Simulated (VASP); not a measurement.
# TmI4 (F-43m) in VASP: single point with PBE

Aim: the single point of TmI4 with PBE.

Program: VASP 6.6.1. These are calculated values, not measurements. Logs are shortened: lines on timing, memory, paths and dates and some standing lists are left out, and cuts for length are marked.

## (1) The cell of the first run

It takes space group F-43m (No. 216, cubic). The conventional cell has a = 9.760 Å, b = 9.760 Å, c = 9.760 Å, α = 90.00°, β = 90.00°, γ = 90.00°. Within 5.3 Å of Tm (site symmetry -43m) lie 12 I at 4.04 Å. I (site symmetry 3m) has 6 I at 3.43 to 3.47 Å and 3 Tm at 4.04 Å within 4.5 Å.

The cell was generated, and may not be a known phase.

## (2) Single point, PBE

File INCAR:

```
SYSTEM = TmI4
PREC     = Accurate       ! precision mode
ENCUT    = 500            ! plane-wave cutoff, eV
EDIFF    = 1E-6           ! SCF threshold, eV
ISMEAR   = 0              ! smearing method
SIGMA    = 0.2            ! smearing width, eV
LREAL    = .FALSE.        ! projectors in reciprocal space
LASPH    = .TRUE.         ! aspherical terms in the spheres
NELM     = 200            ! most SCF steps
ALGO     = Normal         ! electronic algorithm
ISIF     = 2              ! what is computed and relaxed
LWAVE    = .FALSE.        ! write WAVECAR
LCHARG   = .FALSE.        ! write CHGCAR
GGA      = PE             ! functional
NBANDS   = 26             ! bands
GGA_COMPAT= .FALSE.      
LMAXMIX  = 6              ! l up to which the mixer works
```

File KPOINTS:

```
regular mesh
0
G
  3 3 3
  0 0 0
```

File POSCAR:

```
TmI4
1.0
    0.0000000000      4.8800818839      4.8800818839
    4.8800818839      0.0000000000      4.8800818839
    4.8800818839      4.8800818839      0.0000000000
Tm I
1 4
Direct
    0.5000000000      0.5000000000      0.5000000000
    0.1258725098      0.1258725098      0.1258725098
    0.1258725098      0.1258725098      0.6223824707
    0.1258725098      0.6223824707      0.1258725098
    0.6223824707      0.1258725098      0.1258725098
```

Potentials or basis: VASP PAW PBE potentials, release 64 (Tm_3, I), 4f in core.

Started as:

```
$ cat potpaw_PBE.64/Tm_3/POTCAR potpaw_PBE.64/I/POTCAR > POTCAR
$ mpirun -np 1 vasp_std > vasp.out
```

OUTCAR:

```text
SYSTEM = TmI4
   PREC = Accurate
   ENCUT = 500
   EDIFF = 1E-6
   ISMEAR = 0
   LREAL = .FALSE.
   LASPH = .TRUE.
   NELM = 200
   ISIF = 2
   GGA = PE

 ion  position               nearest neighbor table
   1  0.500  0.500  0.500-
   2  0.126  0.126  0.126-   3 3.43   4 3.43   5 3.43   3 3.47   4 3.47   5 3.47
   3  0.126  0.126  0.622-   2 3.43   4 3.43   5 3.43   2 3.47   4 3.47   5 3.47
   4  0.126  0.622  0.126-   2 3.43   3 3.43   5 3.43   3 3.47   2 3.47   5 3.47
   5  0.622  0.126  0.126-   2 3.43   3 3.43   4 3.43   2 3.47   3 3.47   4 3.47

  LATTYP: Found a face centered cubic cell.
 ALAT       =     9.7601637678

  Lattice vectors:

 A1 = (   0.0000000000,   4.8800818839,   4.8800818839)
 A2 = (   4.8800818839,   0.0000000000,   4.8800818839)
 A3 = (   4.8800818839,   4.8800818839,   0.0000000000)

Analysis of symmetry for initial positions (statically):
=====================================================================
 Subroutine PRICEL returns:
 Original cell was already a primitive cell.

 Routine SETGRP: Setting up the symmetry group for a
 face centered cubic supercell.

 Subroutine GETGRP returns: Found 24 space group operations
 (whereof 24 operations were pure point group operations)
 out of a pool of 48 trial point group operations.

The static configuration has the point symmetry T_d .

Analysis of symmetry for dynamics (positions and initial velocities):
=====================================================================
 Subroutine PRICEL returns:
 Original cell was already a primitive cell.

 Routine SETGRP: Setting up the symmetry group for a
 face centered cubic supercell.

 Subroutine GETGRP returns: Found 24 space group operations
 (whereof 24 operations were pure point group operations)
 out of a pool of 48 trial point group operations.

The dynamic configuration has the point symmetry T_d .

 Subroutine INISYM returns: Found 24 space group operations
 (whereof 24 operations are pure point group operations),
 and found     1 'primitive' translations

----------------------------------------------------------------------------------------

                                     Primitive cell

  volume of cell :     232.4402

  direct lattice vectors                    reciprocal lattice vectors
     0.000000000  4.880081884  4.880081884    -0.102457297  0.102457297  0.102457297
     4.880081884  0.000000000  4.880081884     0.102457297 -0.102457297  0.102457297
     4.880081884  4.880081884  0.000000000     0.102457297  0.102457297 -0.102457297

  length of vectors
     6.901477986  6.901477986  6.901477986     0.177461244  0.177461244  0.177461244

  position of ions in fractional coordinates (direct lattice)
     0.500000000  0.500000000  0.500000000
     0.125872510  0.125872510  0.125872510
     0.125872510  0.125872510  0.622382471
     0.125872510  0.622382471  0.125872510
     0.622382471  0.125872510  0.125872510

  ion indices of the primitive-cell ions
   primitive index   ion index
                 1           1
                 2           2
                 3           3
                 4           4
                 5           5

----------------------------------------------------------------------------------------

 KPOINTS: regular mesh

Automatic generation of k-mesh.
 Grid dimensions read from file:
 generate k-points for:    3    3    3

 Generating k-lattice:

  Cartesian coordinates                     Fractional coordinates (reciprocal lattice)
    -0.034152432  0.034152432  0.034152432     0.333333333  0.000000000  0.000000000
     0.034152432 -0.034152432  0.034152432     0.000000000  0.333333333  0.000000000
     0.034152432  0.034152432 -0.034152432     0.000000000  0.000000000  0.333333333

  Length of vectors
     0.059153748  0.059153748  0.059153748

  Shift w.r.t. Gamma in fractional coordinates (k-lattice)
     0.000000000  0.000000000  0.000000000

 Subroutine IBZKPT returns following result:
 ===========================================

 Found      4 irreducible k-points:

 Following reciprocal coordinates:
            Coordinates               Weight
  0.000000  0.000000  0.000000      1.000000
  0.333333  0.000000  0.000000      8.000000
  0.333333  0.333333  0.000000      6.000000
 -0.333333  0.333333  0.000000     12.000000
   k-points           NKPTS =      4   k-points in BZ     NKDIM =      4   number of bands    NBANDS=     26
   number of dos      NEDOS =    301   number of ions     NIONS =      5
   total plane-waves  NPLWV = 125000
   dimension x,y,z NGX =    50 NGY =   50 NGZ =   50
   dimension x,y,z NGXF=   100 NGYF=  100 NGZF=  100
   ions per type =               1   4
   NGX,Y,Z   is equivalent  to a cutoff of  12.04, 12.04, 12.04 a.u.
   NGXF,Y,Z  is equivalent  to a cutoff of  24.09, 24.09, 24.09 a.u.
 SYSTEM =  TmI4
   PREC   = accura    normal or accurate (medium, high low for compatibility)
   ISTART =      0    job   : 0-new  1-cont  2-samecut
   ICHARG =      2    charge: 1-file 2-atom 10-const
   ISPIN  =      1    spin polarized calculation?
   LNONCOLLINEAR =      F non collinear calculations
   LSORBIT =      F    spin-orbit coupling
   LASPH  =      T    aspherical Exc in radial PAW
   ENCUT  =  500.0 eV  36.75 Ry    6.06 a.u.  12.58 12.58 12.58*2*pi/ulx,y,z
   NELM   =    200;   NELMIN=  2; NELMDL= -5     # of ELM steps
   EDIFF  = 0.1E-05   stopping-criterion for ELM
   LREAL  =      F    real-space projection
   EDIFFG = 0.1E-04   stopping-criterion for IOM
   NSW    =      0    number of steps for IOM
   IBRION =     -1    ionic relax: 0-MD 1-quasi-New 2-CG
   NFREE  =      0    steps in history (QN), initial steepest desc. (CG)
   ISIF   =      2    stress and relaxation
   ISYM   =      2    0-nonsym 1-usesym 2-fastsym
   POTIM  = 0.5000    time-step for ionic-motion
   TEBEG  =    0.0;   TEEND  =   0.0 temperature during run
   PSTRESS=    0.0 pullay stress
   NELECT =      37.0000    total number of electrons
   NUPDOWN=      -1.0000    fix difference up-down
   EMIN   =  10.00;   EMAX   =-10.00  energy-range for DOS
   EFERMI =   0.00;   METHOD = LEGACY
   ISMEAR =     0;   SIGMA  =   0.20  broadening in eV -4-tet -1-fermi 0-gaus
   EFERMI_NEDOS =   21; number of points for ismear=-14 and -15
   IALGO  =     38    algorithm
   IMIX   =      4    mixing-type and parameters
     AMIX     =   0.40;   BMIX     =  1.00
     AMIX_MAG =   1.60;   BMIX_MAG =  1.00
  volume/ion in A,a.u.               =      46.49       313.72
  Fermi-wavevector in a.u.,A,eV,Ry     =   0.887234  1.676630 10.710297  0.787185
  Thomas-Fermi vector in A             =   2.008506
   LORBIT       =      0    0 simple, 1 ext, 2 COOP (PROOUT), +10 PAW based schemes
   GGA     = PE    functional components
   LHFCALC =     F    Hartree Fock is set to
   AEXX    =    0.0000 exact exchange contribution
   IVDW    =     0    specifies the selected vdW correction
   LEPSILON=     F    determine dielectric tensor
   LRPA    =     F    only Hartree local field effects (RPA)
 non-spin polarized calculation
 Gauss-broadening in eV      SIGMA  =   0.20
  energy-cutoff  :      500.00
  volume of cell :      232.44
 maximum number of plane-waves:      5961
 NGX is ok and might be reduce to    50
   NGX = 25   NGY = 25   NGZ = 25

 number of electron      37.0000001 magnetization

 Free energy of the ion-electron system (eV)
  ---------------------------------------------------
  ext. energy  EPLUGINS =         0.00000000
  ---------------------------------------------------
  free energy    TOTEN  =        -8.74094345 eV

  energy without entropy =       -8.54763942  energy(sigma->0) =       -8.64429143

 E-fermi :   2.8866     XC(G=0):  -7.6205

 val. band max:        2.8814291055   @ k =   0.3333   0.3333   0.0000
 cond. band min:       2.9055706782   @ k =   0.3333   0.3333   0.0000
 fundamental gap:      0.0241415727
 Fermi energy:         2.8866111966

 k-point     1 :       0.0000    0.0000    0.0000
  band No.  band energies     occupation
      1     -25.8901      2.00000
      2     -25.8901      2.00000
      3     -25.8901      2.00000
      4     -10.9077      2.00000
      5      -9.2770      2.00000
      6      -9.2770      2.00000
      7      -9.2770      2.00000
      8      -2.9004      2.00000
      9      -1.3600      2.00000
     10      -1.3600      2.00000
     11      -1.3600      2.00000
     12      -0.5874      2.00000
     13      -0.5874      2.00000
     14       1.7277      2.00000
     15       2.3761      1.99969
     16       2.3761      1.99969
     17       2.3761      1.99969
     18       3.1404      0.07271
     19       3.1404      0.07271
     20       3.1404      0.07271
     21       3.7467      0.00000
     22       3.7467      0.00000
     23       3.7467      0.00000
     24       4.0319      0.00000
     25       4.0319      0.00000
     26       5.7328      0.00000

 k-point     2 :       0.3333    0.0000    0.0000
  band No.  band energies     occupation
      1     -25.8902      2.00000
      2     -25.8901      2.00000
      3     -25.8901      2.00000
      4     -10.6902      2.00000
      5      -9.6557      2.00000
      6      -9.2899      2.00000
      7      -9.2899      2.00000
      8      -2.3225      2.00000
      9      -1.1030      2.00000
     10      -1.0842      2.00000
     11      -1.0842      2.00000
     12      -0.2636      2.00000
     13      -0.2636      2.00000
     14       1.2056      2.00000
     15       1.2413      2.00000
     16       1.2413      2.00000
     17       2.3914      1.99954
     18       2.5985      1.95834
     19       2.9740      0.53681
     20       2.9740      0.53681
     21       3.4960      0.00002
     22       3.7744      0.00000
     23       3.7744      0.00000
     24       3.9979      0.00000
     25       3.9979      0.00000
     26       5.5692      0.00000

 k-point     3 :       0.3333    0.3333    0.0000
  band No.  band energies     occupation
      1     -25.8902      2.00000
      2     -25.8902      2.00000
      3     -25.8902      2.00000
      4     -10.5858      2.00000
      5      -9.7934      2.00000
      6      -9.3025      2.00000
      7      -9.3025      2.00000
      8      -1.9485      2.00000
      9      -1.5443      2.00000
     10      -0.6559      2.00000
     11      -0.6559      2.00000
     12      -0.5753      2.00000
     13      -0.0588      2.00000
     14       1.1130      2.00000
     15       1.2367      2.00000
     16       1.2367      2.00000
     17       1.3385      2.00000
     18       2.8814      1.02923
     19       2.9056      0.89335
     20       2.9056      0.89335
     21       3.4679      0.00004
     22       3.6966      0.00000
     23       3.6966      0.00000
     24       3.9103      0.00000
     25       4.0736      0.00000
     26       6.0010      0.00000

 k-point     4 :      -0.3333    0.3333    0.0000
  band No.  band energies     occupation
      1     -25.8902      2.00000
      2     -25.8902      2.00000
      3     -25.8902      2.00000
      4     -10.4100      2.00000
      5     -10.0136      2.00000
      6      -9.3164      2.00000
      7      -9.3026      2.00000
      8      -1.6976      2.00000
      9      -1.0771      2.00000
     10      -0.7920      2.00000
     11      -0.5432      2.00000
     12      -0.4807      2.00000
     13      -0.2729      2.00000
     14       0.9251      2.00000
     15       1.0408      2.00000
     16       1.0446      2.00000
     17       1.5635      2.00000
     18       2.0499      2.00000
     19       2.8430      1.24201
     20       3.1517      0.06088
     21       3.5228      0.00001
     22       3.6376      0.00000
     23       3.7874      0.00000
     24       3.8073      0.00000
     25       3.9456      0.00000
     26       6.0994      0.00000

------------------------ aborting loop because EDIFF is reached ----------------------------------------

  FORCE on cell =-STRESS in cart. coord.  units (eV):
  Direction    XX          YY          ZZ          XY          YZ          ZX
  --------------------------------------------------------------------------------------
  -------------------------------------------------------------------------------------
  Total        0.2009756      0.2009756      0.2009756      0.0000000      0.0000000      0.0000000
  in kB        1.3852960      1.3852960      1.3852960      0.0000000      0.0000000      0.0000000
  external PRESSURE =       1.3852960 kB  Pullay stress =       0.0000000 kB

 VOLUME and BASIS-vectors are now :
 -----------------------------------------------------------------------------
  energy-cutoff  :      500.00
  volume of cell :      232.44
      direct lattice vectors                 reciprocal lattice vectors
     0.000000000  4.880081884  4.880081884    -0.102457297  0.102457297  0.102457297
     4.880081884  0.000000000  4.880081884     0.102457297 -0.102457297  0.102457297
     4.880081884  4.880081884  0.000000000     0.102457297  0.102457297 -0.102457297

 POSITION                                       TOTAL-FORCE (eV/Angst)
 -----------------------------------------------------------------------------------
      4.88008      4.88008      4.88008         0.000000      0.000000      0.000000
      1.22854      1.22854      1.22854        -0.004222     -0.004222     -0.004222
      3.65155      3.65155      1.22854         0.004222      0.004222     -0.004222
      3.65155      1.22854      3.65155         0.004222     -0.004222      0.004222
      1.22854      3.65155      3.65155        -0.004222      0.004222      0.004222
 -----------------------------------------------------------------------------------
    total drift:                               -0.000001     -0.000001     -0.000001

  FREE ENERGIE OF THE ION-ELECTRON SYSTEM (eV)
  ---------------------------------------------------
  free  energy   TOTEN  =        -8.7409434470 eV

  energy  without entropy=       -8.5476394190  energy(sigma->0) =       -8.64429143
```

It took 23 s on 1 thread of AMD EPYC 9R45 (Zen 5), shared host; peak memory 0.3 GiB.

Results:

* Free energy: -8.7409 eV
* Pressure: 0.1 GPa
* Largest force: 0.007 eV/Å
* Band gap on the k mesh: zero (an odd number of electrons rules out a gap without spin polarisation)

Forces on the atoms (eV/Å):
```
Tm   0.000  0.000  0.000
I   -0.004 -0.004 -0.004
I    0.004  0.004 -0.004
I    0.004 -0.004  0.004
I   -0.004  0.004  0.004
```

Levels at points of the mesh, in eV from the Fermi level:
```csv
k point,band 16,band 17,band 18,band 19,band 20,band 21
"(0.00, 0.00, 0.00)",-0.51,-0.51,0.25,0.25,0.25,0.86
```

Caveat: the k points lie up to 0.37 Å⁻¹ apart, too coarse for converged energies and pressures of a metal; spin-orbit coupling is left out, which moves the levels of the heavy elements; the 4f electrons are frozen in the core, so they carry no moment and show no levels; an odd number of electrons without spin polarisation forces a metal; a magnetic or distorted state may lie lower; the run has no spin polarisation.

The gap in the log of VASP goes by the Fermi energy; the results here count the filled bands.